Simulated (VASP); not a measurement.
# Al15CdN16 (a cell with a defect) in VASP: settings compared

Al15CdN16 (a cell with a defect) is run at these levels: r2SCAN, PBE; tasks: single point.

Everything below comes from runs of VASP 6.6.1. Logs are shortened: lines on timing, memory, paths and dates and some standing lists are left out, and cuts for length are marked.

### Step 1. The cell of the first run

The cell holds a defect, 32 atoms: a = 6.260 Å, b = 6.260 Å, c = 10.035 Å, α = 90.00°, β = 90.00°, γ = 120.00°.

### Step 2. Single point, r2SCAN, collinear spin

The input, POSCAR:

```
Al15CdN16
1.0
    6.2595139128      0.0000000578      0.0000000000
   -3.1297570064      5.4208980350      0.0000000000
    0.0000000000      0.0000000000     10.0348065929
Al Cd N
15 1 16
Direct
    0.3361709187      0.1657144358      0.2421363035
    0.3392734681      0.1638632994      0.7554199950
    0.1697684372      0.3339953231      0.9969943275
    0.3368802201      0.6710656018      0.2445895493
    0.1641512685      0.8306063841      0.5011003703
    0.3386022718      0.6698226147      0.7551123373
    0.1667236956      0.8325773240      1.0000423859
    0.8318668263      0.1657837245      0.2446348900
    0.6717721931      0.3381717263      0.5008399937
    0.8336478519      0.1648911953      0.7548910443
    0.6702620562      0.3363922615      1.0000067360
    0.8346967157      0.6677306023      0.2492394181
    0.6661919671      0.8373052094      0.4992976538
    0.8356941872      0.6674203391      0.7495898946
    0.6697875587      0.8334444819      1.0000299819
    0.1629460287      0.3398851647      0.5054339715
    0.3502214032      0.1516736443      0.4309160452
    0.1698073858      0.3330299735      0.1884221022
    0.3369481471      0.1660214832      0.9434595753
    0.1730045966      0.3309238902      0.7172620575
    0.3513760519      0.7052300611      0.4294319679
    0.1653169486      0.8306400404      0.1869861683
    0.3362914508      0.6719790453      0.9431357884
    0.1709764017      0.8316150330      0.6901875043
    0.7984965359      0.1519490770      0.4293379558
    0.6713488258      0.3364912555      0.1870784445
    0.8316550947      0.1674176381      0.9430938065
    0.6715278315      0.3321016215      0.6900889077
    0.8322762083      0.6701362201      0.4399636322
    0.6711807093      0.8314417921      0.1867999302
    0.8342624790      0.6686277052      0.9378796075
    0.6699591514      0.8333489514      0.6903245160
```

The input, INCAR.step1:

```
SYSTEM = Al15CdN16
  PREC = Accurate
  ENCUT = 580
  ISMEAR = -1
  SIGMA = 0.01
  LREAL = Auto
  LASPH = .TRUE.
  NELM = 200
  ISPIN = 2
  MAGMOM = 0 0 0 0 0 0 0 0 0 0 0 0 0 0 0 0.06 0.44 0.01 0 0.05 0.12 0 0.01 0 0.12 0.01 0.01 0 0.01 0 0 0
  NUPDOWN = 1.0
  NBANDS = 94
  GGA = PE
  ALGO = Normal
  EDIFF = 1E-5
  LWAVE = .TRUE.
  LCHARG = .FALSE.
  GGA_COMPAT = .FALSE.
  ISYM = -1
```

The input, INCAR.step2:

```
SYSTEM = Al15CdN16
  PREC = Accurate
  ENCUT = 580
  EDIFF = 1E-6
  ISMEAR = -1
  SIGMA = 0.01
  LREAL = Auto
  LASPH = .TRUE.
  NELM = 200
  ALGO = Normal
  ISIF = 2
  LWAVE = .FALSE.
  LCHARG = .TRUE.
  ISPIN = 2
  MAGMOM = 0 0 0 0 0 0 0 0 0 0 0 0 0 0 0 0.06 0.44 0.01 0 0.05 0.12 0 0.01 0 0.12 0.01 0.01 0 0.01 0 0 0
  LORBIT = 11
  NUPDOWN = 1.0
  METAGGA = R2SCAN
  LMIXTAU = .TRUE.
  LELF = .TRUE.
  LVHAR = .TRUE.
  NBANDS = 94
  ISTART = 1
  GGA_COMPAT = .FALSE.
  ISYM = -1
```

The input, KPOINTS:

```
explicit points
1
Reciprocal
  0.25000000   0.25000000   0.25000000 1
```

Potentials or basis: VASP PAW PBE potentials, release 64 (Al, Cd, N).

Run with:

```sh
cat potpaw_PBE.64/Al/POTCAR potpaw_PBE.64/Cd/POTCAR potpaw_PBE.64/N/POTCAR > POTCAR
cp INCAR.step1 INCAR
mpirun -np 1 vasp_std > vasp.out
cp INCAR.step2 INCAR
mpirun -np 1 vasp_std > vasp.out
```

OUTCAR:

```text
SYSTEM = Al15CdN16
   PREC = Accurate
   ENCUT = 580
   EDIFF = 1E-6
   ISMEAR = -1
   LREAL = Auto
   LASPH = .TRUE.
   NELM = 200
   ISIF = 2
   ISPIN = 2
   LORBIT = 11
   NUPDOWN = 1.0
   METAGGA = R2SCAN
   ISTART = 1
   ISYM = -1

 ion  position               nearest neighbor table
   1  0.336  0.166  0.242-  18 1.89  22 1.90  26 1.90  17 1.90   7 3.03  11 3.03   3 3.06   4 3.10
                             8 3.10  12 3.13  12 3.13   8 3.16   4 3.16   9 3.17   5 3.17  16 3.24
   2  0.339  0.164  0.755-  20 1.85  19 1.89  24 1.92  28 1.92  11 3.04   7 3.04   3 3.04   6 3.09
                            10 3.09   9 3.13   5 3.13  14 3.13  14 3.13  16 3.15  10 3.17   6 3.17
   3  0.170  0.334  0.997-  19 1.89  23 1.91  27 1.91  18 1.92   6 3.03  10 3.04   2 3.04   1 3.06
                             4 3.08   8 3.09  11 3.13  15 3.13   7 3.13   7 3.13  15 3.13  11 3.13
   4  0.337  0.671  0.245-  21 1.86  22 1.89  30 1.90  18 1.92   7 3.04  15 3.05   3 3.08   8 3.10
                             1 3.10  13 3.12  12 3.13  12 3.13   5 3.14   1 3.16   8 3.16  16 3.17
   5  0.164  0.831  0.501-  21 1.85  17 1.88  24 1.90  29 1.90  14 3.06  16 3.07   9 3.08  12 3.09
                            13 3.12   2 3.13   6 3.13  13 3.14   4 3.14   1 3.17   9 3.18  16 3.19
   6  0.339  0.670  0.755-  20 1.88  23 1.89  24 1.90  32 1.91   3 3.03  15 3.04   7 3.05  16 3.08
                             2 3.09  10 3.10  14 3.12  13 3.12   5 3.13  14 3.14  10 3.16   2 3.17
   7  0.167  0.833  0.000-  22 1.88  23 1.88  19 1.89  31 1.91   1 3.03   2 3.04   4 3.04   6 3.05
                            12 3.08  14 3.09  11 3.11  15 3.11   3 3.13   3 3.13  15 3.15  11 3.15
   8  0.832  0.166  0.245-  25 1.86  26 1.89  30 1.90  18 1.92  11 3.04  15 3.04   3 3.09   4 3.10
                             1 3.10  13 3.11  12 3.13  12 3.13   9 3.14   1 3.16   4 3.16  16 3.17
   9  0.672  0.338  0.501-  25 1.85  17 1.89  28 1.90  29 1.90  14 3.07  16 3.07   5 3.08  12 3.09
                            13 3.12   2 3.13  10 3.13   8 3.14  13 3.14   1 3.17   5 3.18  16 3.19
  10  0.834  0.165  0.755-  20 1.88  27 1.89  28 1.90  32 1.91   3 3.04  15 3.05  11 3.06  16 3.08
                             2 3.09   6 3.10  13 3.12  14 3.12   9 3.13  14 3.14   6 3.16   2 3.17
  11  0.670  0.336  0.000-  26 1.88  27 1.88  19 1.89  31 1.91   1 3.03   2 3.04   8 3.04  10 3.06
                            12 3.08  14 3.09   7 3.11  15 3.11   3 3.13   3 3.13  15 3.15   7 3.15
[... 9 lines left out ...]
                            13 3.13  13 3.13   2 3.15   8 3.17   4 3.17   9 3.19   5 3.19   1 3.24
  17  0.350  0.152  0.431-   5 1.88   9 1.89   1 1.90  16 2.17
  18  0.170  0.333  0.188-   1 1.89   8 1.92   4 1.92   3 1.92
  19  0.337  0.166  0.943-   2 1.89  11 1.89   3 1.89   7 1.89
  20  0.173  0.331  0.717-   2 1.85   6 1.88  10 1.88  16 2.13
  21  0.351  0.705  0.429-   5 1.85  13 1.85   4 1.86  16 2.12
  22  0.165  0.831  0.187-   7 1.88   4 1.89  12 1.90   1 1.90
[... 8 lines left out ...]
  31  0.834  0.669  0.938-  14 1.89  15 1.89  11 1.91   7 1.91
  32  0.670  0.833  0.690-  14 1.89   6 1.91  10 1.91  13 1.92

IMPORTANT INFORMATION: All symmetrisations will be switched off!
NOSYMM: (Re-)initialisation of all symmetry stuff for point group C_1.

----------------------------------------------------------------------------------------

                                     Primitive cell

  volume of cell :     340.5029

  direct lattice vectors                    reciprocal lattice vectors
     6.259513913  0.000000058  0.000000000     0.159756813  0.092235641  0.000000000
    -3.129757006  5.420898035  0.000000000    -0.000000002  0.184471279  0.000000000
     0.000000000  0.000000000 10.034806593     0.000000000  0.000000000  0.099653141

  length of vectors
     6.259513913  6.259513913 10.034806593     0.184471279  0.184471279  0.099653141

  position of ions in fractional coordinates (direct lattice)
     0.336170919  0.165714436  0.242136303
     0.339273468  0.163863299  0.755419995
     0.169768437  0.333995323  0.996994327
     0.336880220  0.671065602  0.244589549
     0.164151268  0.830606384  0.501100370
     0.338602272  0.669822615  0.755112337
[... 24 lines left out ...]
     0.834262479  0.668627705  0.937879608
     0.669959151  0.833348951  0.690324516

  ion indices of the primitive-cell ions
   primitive index   ion index
                 1           1
                 2           2
                 3           3
                 4           4
                 5           5
                 6           6
[... 24 lines left out ...]
                31          31
                32          32

----------------------------------------------------------------------------------------

 KPOINTS: explicit points

Read explicit list of k-points.

 Found      1 k-points:

 Following reciprocal coordinates:
            Coordinates               Weight
  0.250000  0.250000  0.250000      1.000000
   k-points           NKPTS =      1   k-points in BZ     NKDIM =      1   number of bands    NBANDS=     94
   number of dos      NEDOS =    301   number of ions     NIONS =     32
   total plane-waves  NPLWV = 200000
   dimension x,y,z NGX =    50 NGY =   50 NGZ =   80
   dimension x,y,z NGXF=   100 NGYF=  100 NGZF=  160
   ions per type =              15   1  16
   NGX,Y,Z   is equivalent  to a cutoff of  13.28, 13.28, 13.25 a.u.
   NGXF,Y,Z  is equivalent  to a cutoff of  26.56, 26.56, 26.51 a.u.
 SYSTEM =  Al15CdN16
   PREC   = accura    normal or accurate (medium, high low for compatibility)
   ISTART =      1    job   : 0-new  1-cont  2-samecut
   ICHARG =      0    charge: 1-file 2-atom 10-const
   ISPIN  =      2    spin polarized calculation?
   LNONCOLLINEAR =      F non collinear calculations
   LSORBIT =      F    spin-orbit coupling
   LASPH  =      T    aspherical Exc in radial PAW
   ENCUT  =  580.0 eV  42.63 Ry    6.53 a.u.  12.29 12.29 19.71*2*pi/ulx,y,z
   NELM   =    200;   NELMIN=  2; NELMDL=  0     # of ELM steps
   EDIFF  = 0.1E-05   stopping-criterion for ELM
   LREAL  =      T    real-space projection
   EDIFFG = 0.1E-04   stopping-criterion for IOM
   NSW    =      0    number of steps for IOM
   IBRION =     -1    ionic relax: 0-MD 1-quasi-New 2-CG
   NFREE  =      0    steps in history (QN), initial steepest desc. (CG)
   ISIF   =      2    stress and relaxation
   ISYM   =     -1    0-nonsym 1-usesym 2-fastsym
   POTIM  = 0.5000    time-step for ionic-motion
   TEBEG  =    0.0;   TEEND  =   0.0 temperature during run
   PSTRESS=    0.0 pullay stress
   NELECT =     137.0000    total number of electrons
   NUPDOWN=       1.0000    fix difference up-down
   EMIN   =  10.00;   EMAX   =-10.00  energy-range for DOS
   EFERMI =   0.00;   METHOD = LEGACY
   ISMEAR =    -1;   SIGMA  =   0.01  broadening in eV -4-tet -1-fermi 0-gaus
   EFERMI_NEDOS =   21; number of points for ismear=-14 and -15
   IALGO  =     38    algorithm
   IMIX   =      4    mixing-type and parameters
     AMIX     =   0.40;   BMIX     =  1.00
     AMIX_MAG =   1.60;   BMIX_MAG =  1.00
  volume/ion in A,a.u.               =      10.64        71.81
  Fermi-wavevector in a.u.,A,eV,Ry     =   1.208578  2.283882 19.873501  1.460661
  Thomas-Fermi vector in A             =   2.344182
   LORBIT       =     11    0 simple, 1 ext, 2 COOP (PROOUT), +10 PAW based schemes
   METAGGA = R2SCAN    functional components
   LHFCALC =     F    Hartree Fock is set to
   AEXX    =    0.0000 exact exchange contribution
   IVDW    =     0    specifies the selected vdW correction
   LEPSILON=     F    determine dielectric tensor
   LRPA    =     F    only Hartree local field effects (RPA)
 spin polarized calculation
  energy-cutoff  :      580.00
  volume of cell :      340.50
 maximum number of plane-waves:     10794
 NGX is ok and might be reduce to    50

 number of electron     137.0000004 magnetization       1.0000000

 Free energy of the ion-electron system (eV)
  ---------------------------------------------------
  ext. energy  EPLUGINS =         0.00000000
  ---------------------------------------------------
  free energy    TOTEN  =      -317.26247419 eV

  energy without entropy =     -317.26247419  energy(sigma->0) =     -317.26247419

 E-fermi :   6.0299     XC(G=0): -11.4730

 val. band max:        5.7972498614   @ k =   0.2500   0.2500   0.2500
 cond. band min:       6.2638908658   @ k =   0.2500   0.2500   0.2500
 fundamental gap:      0.4666410044
 Fermi energy:         5.9411150878

 spin component 1

 k-point     1 :       0.2500    0.2500    0.2500
  band No.  band energies     occupation
      1      -9.9379      1.00000
      2      -9.5815      1.00000
      3      -9.3125      1.00000
      4      -9.1280      1.00000
      5      -8.9994      1.00000
      6      -8.8218      1.00000
[... 72 lines left out ...]
     79      13.0677      0.00000
     80      13.2530      0.00000
 Fermi energy:         6.0299198296

 spin component 2

 k-point     1 :       0.2500    0.2500    0.2500
  band No.  band energies     occupation
      1      -9.7730      1.00000
      2      -9.3798      1.00000
      3      -9.2099      1.00000
      4      -9.0756      1.00000
      5      -8.8789      1.00000
      6      -8.7502      1.00000
[... 72 lines left out ...]
     79      13.0928      0.00000
     80      13.2812      0.00000
 [bands above 80 left out]

------------------------ aborting loop because EDIFF is reached ----------------------------------------

  FORCE on cell =-STRESS in cart. coord.  units (eV):
  Direction    XX          YY          ZZ          XY          YZ          ZX
  --------------------------------------------------------------------------------------
  -------------------------------------------------------------------------------------
  Total        1.4395748     -6.3324636     11.2060586     -6.6484779     -0.0651355      0.9067712
  in kB        6.7736689    -29.7963060     52.7281598    -31.2832563     -0.3064838      4.2666544
  external PRESSURE =       9.9018409 kB  Pullay stress =       0.0000000 kB

 VOLUME and BASIS-vectors are now :
 -----------------------------------------------------------------------------
  energy-cutoff  :      580.00
  volume of cell :      340.50
      direct lattice vectors                 reciprocal lattice vectors
     6.259513913  0.000000058  0.000000000     0.159756813  0.092235641  0.000000000
    -3.129757006  5.420898035  0.000000000    -0.000000002  0.184471279  0.000000000
     0.000000000  0.000000000 10.034806593     0.000000000  0.000000000  0.099653141

 POSITION                                       TOTAL-FORCE (eV/Angst)
 -----------------------------------------------------------------------------------
      1.58562      0.89832      2.42979         0.001261      0.005749     -0.147477
      1.61083      0.88829      7.58049        -0.102948      0.058593      0.076463
      0.01734      1.81055     10.00465        -0.007919     -0.009832     -0.017181
      0.00843      3.63778      2.45441         0.009321      0.033775      0.027537
     -1.57209      4.50263      5.02845         0.063431     -0.120649      0.018310
      0.02310      3.63104      7.57741         0.008701     -0.093476      0.063381
[... 24 lines left out ...]
      3.12944      3.62456      9.41144         0.006093      0.000080     -0.010191
      1.58544      4.51750      6.92727         0.004332      0.000744     -0.024769
 -----------------------------------------------------------------------------------
    total drift:                               -0.016446     -0.004009     -0.066935

  FREE ENERGIE OF THE ION-ELECTRON SYSTEM (eV)
  ---------------------------------------------------
  free  energy   TOTEN  =      -317.2624741931 eV

  energy  without entropy=     -317.2624741930  energy(sigma->0) =     -317.26247419

 total charge

# of ion       s       p       d       tot
------------------------------------------
    1        0.374   0.442   0.000   0.816
    2        0.374   0.448   0.000   0.822
    3        0.369   0.431   0.000   0.800
    4        0.373   0.444   0.000   0.817
    5        0.377   0.453   0.000   0.830
    6        0.374   0.446   0.000   0.820
[... 24 lines left out ...]
   31        1.234   2.650   0.000   3.884
   32        1.233   2.637   0.000   3.870
--------------------------------------------------
tot         25.911  49.316   9.597  84.824

 magnetization (x)

# of ion       s       p       d       tot
------------------------------------------
    1       -0.002  -0.003   0.000  -0.005
    2        0.000   0.000   0.000   0.000
    3       -0.000  -0.000   0.000  -0.000
    4       -0.001  -0.001   0.000  -0.001
    5       -0.002  -0.002   0.000  -0.004
    6       -0.000   0.000   0.000   0.000
[... 24 lines left out ...]
   31        0.000   0.000   0.000   0.000
   32       -0.000   0.000   0.000   0.000
--------------------------------------------------
tot          0.002   0.686   0.052   0.739
```

It took 5.5 min on 1 thread of Intel Xeon 6975P-C (Granite Rapids), shared host; peak memory 0.71 GiB.

Results:

| Item | Value |
| --- | --- |
| Free energy | -317.2625 eV |
| Pressure | 1.0 GPa |
| Largest force | 0.231 eV/Å |
| Net moment | 1.00 μB per cell |
| Site moments | Al -0.01, +0.00, -0.00 (each value once); Cd +0.08; N +0.38, +0.01, -0.00, +0.04, +0.11, +0.00, +0.10 (each value once) μB |
| Valence electrons inside the program's atomic spheres | Al 0.82, 0.80, 0.83, 0.81 (each value once); Cd 10.54; N 3.80, 3.87, 3.89, 3.86, 3.90, 3.88 (each value once) |

Forces on the atoms (eV/Å):
```
Al   0.001  0.006 -0.147
Al  -0.103  0.059  0.076
Al  -0.008 -0.010 -0.017
Al   0.009  0.034  0.028
Al   0.063 -0.121  0.018
Al   0.009 -0.093  0.063
Al   0.029  0.014  0.001
Al  -0.028 -0.020  0.005
Al   0.132  0.015  0.031
Al   0.094  0.041  0.079
Al   0.019 -0.044  0.007
Al  -0.016 -0.001 -0.046
Al  -0.059  0.019 -0.051
Al  -0.023  0.012  0.040
Al  -0.021  0.027  0.013
Cd  -0.102  0.076  0.081
N    0.179 -0.090 -0.115
N    0.025 -0.015  0.046
N    0.010 -0.003 -0.018
N   -0.010 -0.017  0.072
N   -0.003  0.160 -0.027
N    0.012  0.035  0.023
N   -0.006  0.015 -0.014
N   -0.006  0.012 -0.051
N   -0.164 -0.086 -0.015
N   -0.019 -0.013  0.022
N   -0.023 -0.011 -0.013
N   -0.014 -0.002 -0.060
N    0.010 -0.001  0.017
N    0.000  0.002 -0.013
N    0.006  0.000 -0.010
N    0.004  0.001 -0.025
```

Stress tensor (GPa, compression positive):
```
 0.68 -3.13  0.43
-3.13 -2.98 -0.03
 0.43 -0.03  5.27
```

Caveat: the PAW data sets were made with another functional, which shifts forces and pressure a little; the total moment is fixed, so each spin has its own Fermi level and the state may be an excited one.

(Part 1 of 2 ends here.)
